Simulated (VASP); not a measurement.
Here is a VASP 6.6.1 calculation.

INCAR

```
SYSTEM = Hf
PREC     = Accurate       ! precision mode
ENCUT    = 500            ! plane-wave cutoff, eV
EDIFF    = 1E-6           ! SCF threshold, eV
ISMEAR   = 0              ! smearing method
SIGMA    = 0.1            ! smearing width, eV
LREAL    = .False.        ! projectors in reciprocal space
LASPH    = .True.         ! aspherical terms in the spheres
NELM     = 120            ! most SCF steps
ALGO     = Normal         ! electronic algorithm
ISIF     = 2              ! what is computed and relaxed
LWAVE    = .False.        ! write WAVECAR
LCHARG   = .False.        ! write CHGCAR
GGA      = PS             ! functional
IVDW     = 13             ! dispersion correction
NBANDS   = 17             ! bands
GGA_COMPAT= .False.
```

KPOINTS

```
regular mesh
0
Gamma
  15 15 8
  0 0 0
```

The input POSCAR:

```
Hf
1.0
    3.1519692842      0.0000000000      0.0000000000
   -1.5759846421      2.7296854721      0.0000000000
    0.0000000000      0.0000000000      4.9826085322
Hf
2
Direct
    0.3333333333      0.6666666667      0.2500000000
    0.6666666667      0.3333333333      0.7500000000
```

Potentials or basis: VASP PAW PBE potentials, release 64 (Hf_pv).

The run is started by

```bash
$ cat potpaw_PBE.64/Hf_pv/POTCAR > POTCAR
$ mpirun -np 1 vasp_std > vasp.out
```

Q: Predict the band gap on the k mesh.

A: Zero (bands 10 and 11 overlap by 1.61 eV).

Q: What does it give for the pressure?

A: -0.4 GPa.

Q: Estimate the dispersion energy per atom.

A: -0.128 eV.

Stress tensor (GPa, compression positive):
```
-0.35  0.00  0.00
 0.00 -0.35  0.00
 0.00  0.00 -0.44
```

Caveat: the PAW data sets were made with another functional, which shifts forces and pressure a little; spin-orbit coupling is left out, which moves the levels of the heavy elements.

Cost: the PBEsol+D4 single point behind this (2 atoms in its input) took 44 s of wall time on one MPI rank of Intel Xeon (Emerald Rapids). The host was shared, so the time is rough.
